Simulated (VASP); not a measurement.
**K2F: single point with PBE**

K2F:

```xyz
6
Lattice="0.0000 4.3653 4.3653 4.3653 0.0000 4.3653 4.3653 4.3653 0.0000" Properties=species:S:1:pos:R:3 pbc="T T T"
K     5.4567    5.4567    5.4567
K     5.4567    3.2740    3.2740
K     3.2740    5.4567    3.2740
K     3.2740    3.2740    5.4567
F     0.0000    0.0000    0.0000
F     2.1827    2.1827    2.1827
```

The cell was generated, and may not be a known phase.

```yaml
Program: VASP 6.6.1
Task: single point
Functional: PBE
Potentials_or_basis: VASP PAW PBE potentials, release 64 (K_sv, F)
Cutoff: 520 eV
k_mesh: 4 × 4 × 4
Occupations: gaussian, width 0.1 eV
Spin: collinear spin
Starting_moments: "[0.0, 0.0, 0.0, 0.0, 1.0, 1.0] μB"
```

| Quantity | Value |
| --- | --- |
| Pressure | 5.3 GPa |
| Band gap on the k mesh | zero (filled and empty bands overlap) |
| Net moment | 0.00 μB per cell |
| Valence electrons inside the program's atomic spheres | K 7.62; F 6.00 |

Levels at points of the mesh, in eV from the Fermi level:
Spin up:
```csv
k point,band 21,band 22,band 23,band 24,band 25,band 26,band 27,band 28,band 29,band 30
"(0.00, 0.00, 0.00)",-4.71,-4.43,-4.43,-4.43,-2.31,-0.44,0.72,0.72,0.72,1.91
"(0.50, 0.00, 0.00)",-4.70,-4.43,-4.42,-4.42,-0.92,0.36,0.76,1.36,1.36,1.40
"(0.50, 0.50, 0.00)",-4.61,-4.61,-4.39,-4.39,0.04,0.04,1.40,1.40,2.03,2.03
```
Spin down:
| k point | band 23 | band 24 | band 25 | band 26 | band 27 | band 28 |
| --- | --- | --- | --- | --- | --- | --- |
| (0.00, 0.00, 0.00) | -4.43 | -4.43 | -2.31 | -0.44 | 0.72 | 0.72 |
| (0.50, 0.00, 0.00) | -4.42 | -4.42 | -0.92 | 0.36 | 0.76 | 1.36 |
| (0.50, 0.50, 0.00) | -4.39 | -4.39 | 0.04 | 0.04 | 1.40 | 1.40 |

Run time: 63 s on 1 thread of Intel(R) Xeon(R) 6975P-C (Granite Rapids), with other jobs on the host, peak memory 0.42 GiB.

Caveat: the cell stands under pressure.
